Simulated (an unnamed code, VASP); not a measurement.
**Tl: VASP beside the unnamed code**

The input INCAR:

```
SYSTEM = Tl
  PREC = Accurate
  ENCUT = 520
  EDIFF = 1E-6
  ISMEAR = 0
  SIGMA = 0.15
  LREAL = .False.
  LASPH = .True.
  NELM = 80
  ALGO = Fast
  ISIF = 2
  LWAVE = .False.
  LCHARG = .False.
  GGA = PE
  NBANDS = 20
```

Contents of KPOINTS:

```
regular mesh
0
Gamma
  18 18 10
  0 0 0
```

Contents of POSCAR:

```
Tl
1.0
    3.5423983154      0.0000000000      0.0000000000
   -1.7711991577      3.0678069315      0.0000000000
    0.0000000000      0.0000000000      5.3868750000
Tl
2
Direct
    0.3333333333      0.6666666667      0.2500000000
    0.6666666667      0.3333333333      0.7500000000
```

Input for the unnamed code:

```yaml
crystal:
  lattice:
    - [3.5423983154, 0.0, 0.0]
    - [-1.7711991577, 3.0678069315, 0.0]
    - [0.0, 0.0, 5.386875]
  atoms:
    - { symbol: Tl, position: [0.3333333333, 0.6666666667, 0.25] }
    - { symbol: Tl, position: [0.6666666667, 0.3333333333, 0.75] }
basis:
  ecutwfc: 420
kpoints:
  mp_grid: { grid: [18, 18, 10] }
hamiltonian:
  xc: pbe
scf:
  occupations: { method: gaussian, width: 0.15 }
output:
  forces: true
  stress: true
  eigenvalues: true
```

Change from the starting cell: strain +0.025 along x and y, -0.025 along z, atoms carried along.

Alike in both runs: task single point; functional PBE; k mesh 18 × 18 × 10; occupations gaussian, width 0.15 eV; no spin polarisation.

|  | VASP | unnamed code |
| --- | --- | --- |
| version | VASP 6.6.1 | unnamed code |
| potentials or method | VASP PAW PBE potentials, release 64 (Tl_d) | scalar-relativistic, plane waves, PAW |
| plane-wave cutoff (eV) | 520 | 420 |
| valence electrons in the cell | 26 | 26 |

```tsv
	VASP	unnamed code	unnamed code less VASP
gap on the k mesh at the Fermi level (eV)	none	none	-
pressure (GPa)	2.4	2.5	+0.06
traceless stress, the component that is largest in VASP (GPa)	0.95	0.95	+0.004
```

A gap of «none» marks a metal or a gap that the smearing closes. The functional is the same, so the differences come from potentials, cutoffs and numerics.

Neither program's run includes spin-orbit coupling.

Run times:

|  | VASP | unnamed code |
| --- | --- | --- |
| wall time | not given | 14 s |
| run on | 1 core | 1 thread |
| processor | Intel Xeon 6975P-C (Granite Rapids) | Intel Xeon Platinum 8259CL (Skylake/Cascade Lake) |
| launch command | `mpirun -np 1 vasp_std > vasp.out` | `dft run input.yaml --threads 1 --pin off --max-ram 2560MiB --backend cpu --events-out ev --progress --plain --runs-dir out` |

Each run was timed once on a host shared with other jobs, which can slow it. A time includes anything else that the run computed. The unnamed code was a development build.
